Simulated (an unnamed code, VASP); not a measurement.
One calculation of KTaO3, two programs

```xyz
5
Lattice="3.3876 0.0000 0.0000 0.0000 3.9854 0.0000 0.0000 0.0000 4.4237" Properties=species:S:1:pos:R:3 pbc="T T T"
K     1.6938    1.9927    2.2119
Ta    0.0000    0.0000    0.0000
O     1.6938    0.0000    0.0000
O     0.0000    1.9927    0.0000
O     0.0000    0.0000    2.2119
```

Change from the starting cell: normal strain along x -0.1500, normal strain along z +0.1100.

Alike in both runs: task single point; functional PBEsol; k mesh 8 × 8 × 8; occupations gaussian, width 0.05 eV; no spin polarisation.

|  | VASP | unnamed code |
| --- | --- | --- |
| version | VASP 6.6.1 | unnamed code |
| potentials or method | VASP PAW PBE potentials, release 64 (K_sv, Ta_sv_GW, O) | scalar-relativistic, plane waves, PAW |
| plane-wave cutoff (eV) | 700 | 520 |
| valence electrons in the cell | 40 | 40 |

|  | VASP | unnamed code | unnamed code less VASP |
| --- | --- | --- | --- |
| gap on the k mesh at the Fermi level (eV) | 1.64 | 1.66 | +0.018 |
| least direct gap on the mesh (eV) | 1.64 | 1.66 | +0.018 |
| pressure (GPa) | 40.0 | 39.1 | -0.89 |
| traceless stress, the component that is largest in VASP (GPa) | 95.47 | 94.25 | -1.218 |

VASP's potentials were made for PBE, not for PBEsol. Both programs put the cell under a high pressure, so it lies far from rest at this level. The functional is the same, so the differences come from potentials, cutoffs and numerics.

Neither program's run includes spin-orbit coupling.

Time and hardware:

- unnamed code: 22 s of wall time on 1 thread of an Arm Neoverse N1, started by `dft run input.yaml --threads 1 --pin off --max-ram 2048MiB --backend cpu --events-out ev --progress --plain --runs-dir out`.

Each run was timed once on a shared host, so it is rough. A run may also have computed things that aren't shown. The unnamed code was a development build. These times show the scale of the cost.
